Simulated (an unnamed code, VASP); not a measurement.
**CaF2: VASP beside the unnamed code**

```
Ca F
1.0
     0.00000    2.71000    2.71000
     2.71000    0.00000    2.71000
     2.71000    2.71000    0.00000
Ca F
1 2
Direct
  0.00000 0.00000 0.00000
  0.25000 0.25000 0.25000
  0.75000 0.75000 0.75000
```

Alike in both runs: task relaxation of cell and atoms; functional LDA; k mesh 8 × 8 × 8; occupations gaussian, width 0.02 eV; no spin polarisation.

```csv
,VASP,unnamed code
version,VASP 6.6.1,unnamed code
potentials or method,"VASP PAW LDA potentials, release 64 (Ca_sv, F), cutoff 600 eV","scalar-relativistic, plane waves, PAW"
valence electrons in the cell,24,24
```

|  | VASP | unnamed code | unnamed code less VASP |
| --- | --- | --- | --- |
| gap on the k mesh at the Fermi level, each at its own relaxed structure (eV) | 7.33 | 7.38 | +0.046 |
| relaxed volume (Å³/atom) | 12.64 | 12.59 | -0.054 |
| relaxed cell length with the largest relative difference (Å) | 3.771 | 3.766 | -0.0054 |

LDA's correlation is that of Perdew and Zunger in VASP and of Perdew and Wang (1992) in the unnamed code.

Cost of the runs:

- unnamed code: 5.1 s of wall time on 4 threads of an Intel Xeon Platinum 8259CL (Skylake/Cascade Lake), started by `dft run input.yaml --threads 4 --pin off --max-ram 11264MiB --backend cpu --events-out ev --progress --plain --runs-dir out`.

Each run was timed once on a shared host, so it is rough. The unnamed code's time covers its whole relaxation, of 7 steps. The unnamed code was a development build. These times show the scale of the cost.
